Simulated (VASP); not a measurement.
Write the native input for VASP 6.6.1 that does the following.

```yaml
Task: single point
Functional: PBEsol
Potentials_or_basis: VASP PAW PBE potentials, release 64 (Y_sv)
Cutoff: 520 eV
k_mesh: 16 × 16 × 16
Occupations: gaussian, width 0.15 eV
Spin: no spin polarisation
Dipole_correction: no
Further_INCAR_settings: ALGO = Normal; EDIFF = 1e-06; NBANDS = 12
```

The structure of Y lies in POSCAR:

```
Y
1.0
    0.0000000000      2.4228750000      2.3607500000
    2.4228750000      0.0000000000      2.3607500000
    2.4228750000      2.4228750000      0.0000000000
Y
1
Direct
    0.0000000000      0.0000000000      0.0000000000
```

This cell differs from its parent crystal: strain -0.025 along x and y, -0.050 along z.

These files were run (other wordings do the same):

INCAR

```
  PREC = Accurate
  ENCUT = 520
  EDIFF = 1E-6
  ISMEAR = 0
  SIGMA = 0.15
  LREAL = False
  LASPH = True
  NELM = 80
  ALGO = Normal
  ISIF = 2
  LWAVE = False
  LCHARG = False
  GGA = PS
  NBANDS = 12
```

KPOINTS

```
regular mesh
0
Gamma
  16 16 16
```

Potentials or basis: VASP PAW PBE potentials, release 64 (Y_sv).

The run is started by

```console
$ cat potpaw_PBE.64/Y_sv/POTCAR > POTCAR
$ mpirun -np 1 vasp_std > vasp.out
```

Results of the run:

| Item | Value |
| --- | --- |
| Pressure | 5.1 GPa |
| Band gap on the k mesh | zero (an odd number of electrons rules out a gap without spin polarisation) |

Caveat: the cell differs from its parent crystal (strain -0.025 along x and y, -0.050 along z); the cell stands under pressure; the PAW data sets were made with another functional, which shifts forces and pressure a little.

It took 4 min on 1 thread of Intel Xeon 8259CL (shared host), peak memory 0.28 GiB.
